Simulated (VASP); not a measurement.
# MoS2 (R3m) in VASP: a series of runs, part 2 of 2

VASP 6.6.1. The steps go on from the part before.

## (3) Single point, PBEsol (zz strain of -1 %)

The input, INCAR:

```
SYSTEM = MoS2
ALGO = Normal ; EDIFF = 1E-6
ENCUT = 520 ; GGA = PS
ISIF = 2 ; ISMEAR = -1
LASPH = .True. ; LCHARG = .False.
LREAL = .False. ; LWAVE = .False.
NBANDS = 20 ; NELM = 60
PREC = Accurate ; SIGMA = 0.05
```

The input, KPOINTS:

```
k-points
0
Gamma
  13 13 13
  0 0 0
```

The input, POSCAR:

```
MoS2
1.0
    1.5815003568      0.9130796567      6.0620967000
   -1.5815003568      0.9130796567      6.0620967000
    0.0000000000     -1.8261593134      6.0620967000
Mo S
1 2
Direct
    0.0000000000      0.0000000000      0.0000000000
    0.7484000000      0.7484000000      0.7484000000
    0.5849000000      0.5849000000      0.5849000000
```

Potentials or basis: VASP PAW PBE potentials, release 64 (Mo_sv, S).

Started as:

```bash
> cat potpaw_PBE.64/Mo_sv/POTCAR potpaw_PBE.64/S/POTCAR > POTCAR
> mpirun -np 1 vasp_std > vasp.out
```

Wall time 6.8 min (1 thread of AMD EPYC 9R45 (Zen 5), shared host); peak memory 0.43 GiB.

Results (log left out):

- Free energy: -23.3610 eV
- Pressure: 6.0 GPa
- Largest force: 1.340 eV/Å
- Band gap on the k mesh: 0.61 eV (least direct gap 1.79 eV)

Forces on the atoms (eV/Å):
```
Mo   0.000  0.000 -0.004
S    0.000  0.000  1.340
S    0.000  0.000 -1.336
```

Stress tensor (GPa, compression positive):
```
 2.85  0.00  0.00
 0.00  2.85  0.00
 0.00  0.00 12.43
```

Levels at points of the mesh, in eV from the valence-band top:
```tsv
k point	band 9	band 10	band 11	band 12	band 13	band 14	band 15	band 16	band 17	band 18
(0.00, 0.00, 0.00)	-4.05	-2.81	-2.81	-1.30	-1.23	1.82	1.82	2.41	2.41	5.08
```

Caveat: the cell differs from its parent crystal (zz strain of -1 %); the stress differs along the axes, from 3 to 12 GPa; the PAW data sets were made with another functional, which shifts forces and pressure a little.

## (4) Single point, PBEsol (zz strain of +2 %)

The input, INCAR:

```
SYSTEM = MoS2
ALGO = Normal
EDIFF = 1E-7
ENCUT = 520
GGA = PS
ISIF = 2
ISMEAR = -1
LASPH = .TRUE.
LCHARG = .FALSE.
LREAL = .FALSE.
LWAVE = .FALSE.
NBANDS = 20
NELM = 60
PREC = Accurate
SIGMA = 0.05
```

The input, KPOINTS:

```
k-points
0
G
  13 13 13
  0 0 0
```

The input, POSCAR:

```
MoS2
1.0
    1.5815003568      0.9130796567      6.2457966000
   -1.5815003568      0.9130796567      6.2457966000
    0.0000000000     -1.8261593134      6.2457966000
Mo S
1 2
Direct
    0.0000000000      0.0000000000      0.0000000000
    0.7484000000      0.7484000000      0.7484000000
    0.5849000000      0.5849000000      0.5849000000
```

Potentials or basis: VASP PAW PBE potentials, release 64 (Mo_sv, S).

Started as:

```bash
> cat potpaw_PBE.64/Mo_sv/POTCAR potpaw_PBE.64/S/POTCAR > POTCAR
> mpirun -np 1 vasp_std > vasp.out
```

OUTCAR:

```text
SYSTEM = MoS2
   EDIFF = 1E-7
   ENCUT = 520
   GGA = PS
   ISIF = 2
   ISMEAR = -1
   LASPH = .TRUE.
   LREAL = .FALSE.
   NELM = 60
   PREC = Accurate

 ion  position               nearest neighbor table
   1  0.000  0.000  0.000-   2 2.38   2 2.38   2 2.38   3 2.38   3 2.38   3 2.38
   2  0.748  0.748  0.748-   1 2.38   1 2.38   1 2.38
   3  0.585  0.585  0.585-   1 2.38   1 2.38   1 2.38

  LATTYP: Found a trigonal (rhomboedric) cell.
 ALAT       =     6.5072907578
 COS(alpha) =     0.8818678360

  Lattice vectors:

 A1 = (   1.5815003568,   0.9130796567,   6.2457966000)
[... 192 lines left out ...]
      6      -6.0395      2.00000
[... 541 lines left out ...]
     19      15.2437      0.00000
     20      15.8202      0.00000

 [... further k-points ...]
[... 5 lines left out ...]
  --------------------------------------------------------------------------------------
  -------------------------------------------------------------------------------------
  Total       -0.1650150     -0.1650150      1.1565385      0.0000000      0.0000000     -0.0000000
  in kB       -4.8855881     -4.8855881     34.2415678      0.0000000      0.0000000     -0.0000000
  external PRESSURE =       8.1567972 kB  Pullay stress =       0.0000000 kB

 VOLUME and BASIS-vectors are now :
 -----------------------------------------------------------------------------
  energy-cutoff  :      520.00
  volume of cell :       54.11
      direct lattice vectors                 reciprocal lattice vectors
     1.581500357  0.913079657  6.245796600     0.316155477  0.182532450  0.053369226
    -1.581500357  0.913079657  6.245796600    -0.316155477  0.182532450  0.053369226
     0.000000000 -1.826159313  6.245796600     0.000000000 -0.365064900  0.053369226

 POSITION                                       TOTAL-FORCE (eV/Angst)
 -----------------------------------------------------------------------------------
      0.00000      0.00000      0.00000         0.000000     -0.000000     -0.003184
      0.00000      0.00000     14.02306         0.000000      0.000000      0.389255
      0.00000      0.00000     10.95950         0.000000      0.000000     -0.386071
 -----------------------------------------------------------------------------------
    total drift:                                0.000000      0.000000      0.000098

  FREE ENERGIE OF THE ION-ELECTRON SYSTEM (eV)
  ---------------------------------------------------
  free  energy   TOTEN  =       -23.4394726309 eV

  energy  without entropy=      -23.4394718259  energy(sigma->0) =      -23.43947223
```

OSZICAR:

```text
N       E                     dE             d eps       ncg     rms          rms(c)
DAV:   1     0.180928072700E+03    0.18093E+03   -0.13462E+04  9304   0.123E+03
DAV:   2    -0.175122355073E+02   -0.19844E+03   -0.19313E+03 11228   0.316E+02
DAV:   3    -0.248102298692E+02   -0.72980E+01   -0.72273E+01 11552   0.567E+01
DAV:   4    -0.248923145575E+02   -0.82085E-01   -0.82045E-01 11260   0.638E+00
DAV:   5    -0.248936161287E+02   -0.13016E-02   -0.13015E-02 11632   0.784E-01    0.263E+01
DAV:   6    -0.237801869041E+02    0.11134E+01   -0.94189E+00  9800   0.191E+01    0.888E+00
DAV:   7    -0.235476033718E+02    0.23258E+00   -0.33411E+00  9516   0.107E+01    0.610E+00
DAV:   8    -0.234404467361E+02    0.10716E+00   -0.51275E-01 10368   0.445E+00    0.167E+00
DAV:   9    -0.234404898536E+02   -0.43117E-04   -0.19962E-02 11004   0.868E-01    0.607E-01
DAV:  10    -0.234394620168E+02    0.10278E-02   -0.71089E-03 10356   0.578E-01    0.110E-01
DAV:  11    -0.234394809201E+02   -0.18903E-04   -0.54882E-04 10808   0.162E-01    0.755E-02
DAV:  12    -0.234394626801E+02    0.18240E-04   -0.55282E-05 10608   0.416E-02    0.195E-02
DAV:  13    -0.234394726326E+02   -0.99525E-05   -0.14606E-05  9892   0.209E-02    0.724E-03
DAV:  14    -0.234394726309E+02    0.16767E-08   -0.96295E-07 11732   0.600E-03
   1 F= -.23439473E+02 E0= -.23439472E+02  d E =-.805022E-06
```

Wall time 7.1 min (1 thread of AMD EPYC 9R45 (Zen 5), shared host); peak memory 0.44 GiB.

Results:

```
Free energy            : -23.4395 eV
Pressure               : 0.8 GPa
Largest force          : 0.389 eV/Å
Band gap on the k mesh : 1.00 eV (least direct gap 1.86 eV)
```

Forces on the atoms (eV/Å):
```
Mo   0.000  0.000 -0.003
S    0.000  0.000  0.389
S    0.000  0.000 -0.386
```

Stress tensor (GPa, compression positive):
```
-0.49  0.00  0.00
 0.00 -0.49  0.00
 0.00  0.00  3.42
```

Caveat: the cell differs from its parent crystal (zz strain of +2 %); the PAW data sets were made with another functional, which shifts forces and pressure a little. A k mesh can miss the band edges.

## (5) Overview

| cell | gap on the mesh (eV) | pressure (GPa) | largest force (eV/Å) |
| --- | --- | --- | --- |
| a = 6.214 Å, angles 29.5°, 3 atoms | 0.32 | 10.0 | 2.03 |
| a = 6.331 Å, angles 28.9°, 3 atoms | 0.61 | 6.0 | 1.34 |
| a = 6.507 Å, angles 28.1°, 3 atoms | 1.00 | 0.8 | 0.39 |

Alike in all rows: task single point; level PBEsol; potentials or basis VASP PAW PBE potentials, release 64 (Mo_sv, S); no spin polarisation; k mesh 13 × 13 × 13; cutoff (eV) 520; smearing fermi-dirac 0.05 eV.

Caveats: the PAW data sets were made with another functional, which shifts forces and pressure a little; the stress differs along the axes, from 5 to 19 GPa (at least some runs); the stress differs along the axes, from 3 to 12 GPa (at least some runs).

Total energies depend on the potentials used, so only differences within one code and one set of settings carry meaning.
